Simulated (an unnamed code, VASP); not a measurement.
**SrO: VASP beside the unnamed code**

File POSCAR:

```
SrO
1.0
    4.2700192687      0.0000000000      0.0000000000
   -2.1350096344      3.6979451613      0.0000000000
    0.0000000000      0.0000000000      5.1444717958
Sr O
2 2
Direct
    0.3333333333      0.6666666667      0.9375000000
    0.6666666667      0.3333333333      0.4375000000
    0.3333333333      0.6666666667      0.4375000000
    0.6666666667      0.3333333333      0.9375000000
```

Contents of INCAR.step1:

```
SYSTEM = SrO
PREC = Accurate ; ENCUT = 520
EDIFF = 1E-5 ; ISMEAR = 0
SIGMA = 0.01 ; LREAL = .False.
LASPH = .True. ; NELM = 100
ALGO = Normal ; ISIF = 2
LWAVE = .True. ; LCHARG = .False.
NBANDS = 24 ; GGA = PE
```

Contents of INCAR.step2:

```
SYSTEM = SrO
PREC = Accurate ; ENCUT = 520
EDIFF = 1E-6 ; ISMEAR = 0
SIGMA = 0.01 ; LREAL = .False.
LASPH = .True. ; NELM = 100
ALGO = Normal ; ISIF = 2
LWAVE = .False. ; LCHARG = .False.
GGA = PE ; LHFCALC = .True.
HFSCREEN = 0.2079 ; PRECFOCK = Normal
NBANDS = 24 ; ISTART = 1
```

KPOINTS

```
Automatic mesh
0
Gamma
  6 6 2
  0 0 0
```

Input for the unnamed code:

```yaml
crystal:
  lattice:
    - [4.2700192687, 0.0, 0.0]
    - [-2.1350096344, 3.6979451613, 0.0]
    - [0.0, 0.0, 5.1444717958]
  atoms:
    - { symbol: Sr, position: [0.3333333333, 0.6666666667, 0.9375] }
    - { symbol: Sr, position: [0.6666666667, 0.3333333333, 0.4375] }
    - { symbol: O, position: [0.3333333333, 0.6666666667, 0.4375] }
    - { symbol: O, position: [0.6666666667, 0.3333333333, 0.9375] }
kpoints:
  mp_grid: { grid: [6, 6, 2] }
hamiltonian:
  xc: hse06
scf:
  occupations: { method: fixed }
  n_extra_bands: 1
output:
  forces: true
  stress: true
  eigenvalues: true
```

Alike in both runs: task single point; functional HSE06; k mesh 6 × 6 × 2; no spin polarisation.

```csv
,VASP,unnamed code
version,VASP 6.6.1,unnamed code
potentials or method,"VASP PAW PBE potentials, release 64 (Sr_sv, O)",plane waves
plane-wave cutoff (eV),520,420
occupations,"gaussian, width 0.01 eV",fixed
valence electrons in the cell,32,32
```

The unnamed code gave:

| Item | Value |
| --- | --- |
| gap on the k mesh at the Fermi level (eV) | 4.00 |
| pressure (GPa) | -0.1 |
| traceless stress, the component that is largest in VASP (GPa) | 0.66 |

Question: Estimate VASP's values.

Answer: gap on the k mesh at the Fermi level (eV): 3.99; pressure (GPa): 0.4; traceless stress, the component that is largest in VASP (GPa): 0.61.

The unnamed code's warnings: stress exchange threshold loose, stress scf threshold loose.

The k mesh is coarse, so the values compare programs but aren't converged.

Run times:

- unnamed code: 18 s of wall time on 4 threads of an Arm Neoverse N1, started by `dft run input.yaml --threads 4 --pin off --max-ram 4608MiB --backend cpu --events-out ev --progress --plain --runs-dir out`.

Each time is that of a single run on a host shared with other jobs, which can slow it. A run may also have computed things that aren't shown. The unnamed code was a development build.
